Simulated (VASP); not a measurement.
Set up this calculation in VASP 6.6.1, as the native input.

* Task: relaxation of cell and atoms
* Functional: PBE
* Potentials or basis: VASP PAW PBE potentials, release 64 (Pd)
* Cutoff: 500 eV
* k mesh: 18 × 18 × 18
* Occupations: gaussian, width 0.1 eV
* Spin: no spin polarisation
* Dipole correction: no
* Further INCAR settings: ALGO = Normal; EDIFF = 1e-07; IBRION = 2; EDIFFG = -0.002; NSW = 100; ISIF = 3

The structure of Pd lies in POSCAR:

```
Pd
1.0
    0.0000000000      1.9586507900      1.9586507900
    1.9586507900      0.0000000000      1.9586507900
    1.9586507900      1.9586507900      0.0000000000
Pd
1
Direct
    0.0000000000      0.0000000000      0.0000000000
```

These files were run (other wordings do the same):

INCAR

```
PREC     = Accurate       # precision mode
ENCUT    = 500            # plane-wave cutoff, eV
EDIFF    = 1E-7           # SCF threshold, eV
ISMEAR   = 0              # smearing method
SIGMA    = 0.1            # smearing width, eV
LREAL    = F              # projectors in reciprocal space
LASPH    = T              # aspherical terms in the spheres
NELM     = 120            # most SCF steps
ALGO     = Normal         # electronic algorithm
ISIF     = 3              # what is computed and relaxed
LWAVE    = F              # write WAVECAR
LCHARG   = F              # write CHGCAR
GGA      = PE             # functional
IBRION   = 2              # ionic algorithm
NSW      = 100            # ionic steps
EDIFFG   = -0.002         # ionic threshold
GGA_COMPAT= F            
NELMIN   = 4
```

KPOINTS

```
regular mesh
0
Gamma
  18 18 18
```

Potentials or basis: VASP PAW PBE potentials, release 64 (Pd).

Launch:

```console
$ cat potpaw_PBE.64/Pd/POTCAR > POTCAR
$ mpirun -np 1 vasp_std > vasp.out
```

It gave:

```yaml
Relaxed_volume: 15.30 Å³/atom
Relaxed_cell: a = 2.786 Å, b = 2.786 Å, c = 2.786 Å, α = 60.00°, β = 60.00°, γ = 60.00°
Space_group_after_relaxing_to_0.1_Å: Fm-3m (No. 225)
Energy_gained_by_relaxing: 2.5 meV/atom
Ionic_steps: 3
Pressure_after_relaxing: 0.0 GPa
Band_gap_on_the_k_mesh: zero (bands 5 and 6 overlap by 1.49 eV)
```

Run time: 58 s on 1 thread of Intel Xeon 8481C, on a shared host, peak memory 0.15 GiB.
